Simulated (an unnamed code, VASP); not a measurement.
**Si2W in VASP and in the unnamed code**

File INCAR:

```
SYSTEM = Si2W
  PREC = Accurate
  ENCUT = 600
  EDIFF = 1E-7
  ISMEAR = -1
  SIGMA = 0.05
  LREAL = .False.
  LASPH = .True.
  NELM = 100
  ALGO = Normal
  ISIF = 3
  LWAVE = .False.
  LCHARG = .False.
  GGA = PE
  IVDW = 13
  IBRION = 2
  NSW = 60
  EDIFFG = -0.01
```

KPOINTS

```
Automatic mesh
0
Gamma
  7 7 4
  0 0 0
```

Contents of POSCAR:

```
Si2W
1.0
    4.6168523821      0.0000000000      0.0000000000
   -2.3084261911      3.9983114484      0.0000000000
    0.0000000000      0.0000000000      6.6532220000
W Si
3 6
Direct
    0.5000000000      0.0000000000      0.5000000000
    0.5000000000      0.5000000000      0.8333333333
    0.0000000000      0.5000000000      0.1666666667
    0.3272520000      0.1636260000      0.1666666667
    0.8363740000      0.1636260000      0.8333333333
    0.1636260000      0.3272520000      0.5000000000
    0.6727480000      0.8363740000      0.1666666667
    0.1636260000      0.8363740000      0.8333333333
    0.8363740000      0.6727480000      0.5000000000
```

Contents of input.yaml:

```yaml
crystal:
  lattice:
    - [4.6168523821, 0.0, 0.0]
    - [-2.3084261911, 3.9983114484, 0.0]
    - [0.0, 0.0, 6.653222]
  atoms:
    - { symbol: W, position: [0.5, 0.0, 0.5] }
    - { symbol: W, position: [0.5, 0.5, 0.8333333333] }
    - { symbol: W, position: [0.0, 0.5, 0.1666666667] }
    - { symbol: Si, position: [0.327252, 0.163626, 0.1666666667] }
    - { symbol: Si, position: [0.836374, 0.163626, 0.8333333333] }
    - { symbol: Si, position: [0.163626, 0.327252, 0.5] }
    - { symbol: Si, position: [0.672748, 0.836374, 0.1666666667] }
    - { symbol: Si, position: [0.163626, 0.836374, 0.8333333333] }
    - { symbol: Si, position: [0.836374, 0.672748, 0.5] }
hamiltonian:
  xc: pbe
  pseudopotentials: { kind: paw }
  dispersion: d4
kpoints:
  mp_grid: { grid: [7, 7, 4] }
scf:
  occupations: { method: fermi_dirac, width: 0.05 }
output:
  forces: true
  stress: true
  eigenvalues: true
  write_density: true
  write_potential: true
  elf: true
  volumetric_format: npy
relax:
  f_tol: 0.01
  max_steps: 40
  cell: { stress_tol: 0.05 }
```

Alike in both runs: task relaxation of cell and atoms; functional PBE; dispersion D4; k mesh 7 × 7 × 4; occupations fermi-dirac, width 0.05 eV; no spin polarisation.

|  | VASP | unnamed code |
| --- | --- | --- |
| version | VASP 6.6.1 | unnamed code |
| potentials or method | VASP PAW PBE potentials, release 64 (W_sv, Si) | unnamed-code PAW |
| plane-wave cutoff (eV) | 600 | 420 |
| valence electrons in the cell | 66 | 66 |

```tsv
	VASP	unnamed code	unnamed code less VASP
gap on the k mesh at the Fermi level, each at its own relaxed structure (eV)	0.23	0.23	+0.002
relaxed volume (Å³/atom)	13.25	13.25	-0.004
relaxed length of the cell vector where the two differ most in proportion (Å)	4.571	4.571	-0.0005
```

Neither program's run includes spin-orbit coupling. Noted on the unnamed code's run: odd divisions of the mesh miss points on the zone boundary, where band edges often lie, so the gap on the mesh can be too wide; the plane-wave basis is chosen anew once the cell has moved, so the energies of steps on either side of that aren't comparable.

How long it took:

|  | VASP | unnamed code |
| --- | --- | --- |
| wall time | not given | 13 s |
| run on | 1 core | 4 threads |
| processor | Intel Xeon Platinum 8488C (Sapphire Rapids) | Intel Xeon Platinum 8488C (Sapphire Rapids) |
| launch command | `mpirun -np 1 vasp_std > vasp.out` | `dft run input.yaml --threads 4 --pin off --max-ram 11264MiB --backend cpu --events-out ev --progress --plain --runs-dir out` |

Each run was timed once on a host shared with other jobs, which can slow it. The unnamed code's time covers its whole relaxation, of 5 steps. The unnamed code was a development build.
